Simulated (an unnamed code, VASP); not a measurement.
RbNaP3 in VASP and in the unnamed code

```
CELL_PARAMETERS angstrom
6.63557 0.00000 0.00000
-3.31779 5.74657 0.00000
0.00000 0.00000 6.88789
ATOMIC_POSITIONS crystal
Rb 0.33333 0.66667 0.75000
Rb 0.66667 0.33333 0.25000
Na 0.00000 0.00000 0.50000
Na 0.00000 0.00000 0.00000
P 0.22309 0.44618 0.25000
P 0.77691 0.22309 0.75000
P 0.77691 0.55382 0.75000
P 0.22309 0.77691 0.25000
P 0.55382 0.77691 0.25000
P 0.44618 0.22309 0.75000
```

Alike in both runs: functional PBE; k mesh 3 × 3 × 4; occupations gaussian, width 0.1 eV; no spin polarisation.

The unnamed code relaxed the structure, and its values are those at the end. VASP's run is a single point on that final structure, the one shown.

|  | VASP | unnamed code |
| --- | --- | --- |
| version | VASP 6.6.1 | unnamed code |
| potentials or method | VASP PAW PBE potentials, release 64 (Rb_sv, Na_pv, P) | scalar-relativistic, plane waves, PAW |
| plane-wave cutoff (eV) | 520 | 420 |
| valence electrons in the cell | 62 | 66 |

|  | VASP | unnamed code | unnamed code less VASP |
| --- | --- | --- | --- |
| gap on the k mesh at the Fermi level (eV) | none | none | - |
| pressure (GPa) | -0.1 | 0.0 | +0.10 |
| rms of the force components (eV/Å) | 0.043 | 0.005 | -0.0383 |

A gap of «none» marks a metal or a gap that the smearing closes. VASP's potentials hold 62 valence electrons a cell and the unnamed code's 66, so a difference there can come from the potentials and not from the codes.

The k mesh is coarse, so the values compare programs but aren't converged.

How long it took:

- unnamed code: 92 s of wall time on 1 thread of an Arm Neoverse V1, started by `dft run input.yaml --threads 1 --pin off --max-ram 2560MiB --backend cpu --events-out ev --progress --plain --runs-dir out`.

Each time is that of a single run on a host shared with other jobs, which can slow it. The unnamed code's time covers its whole relaxation, of 13 steps. The unnamed code was a development build.
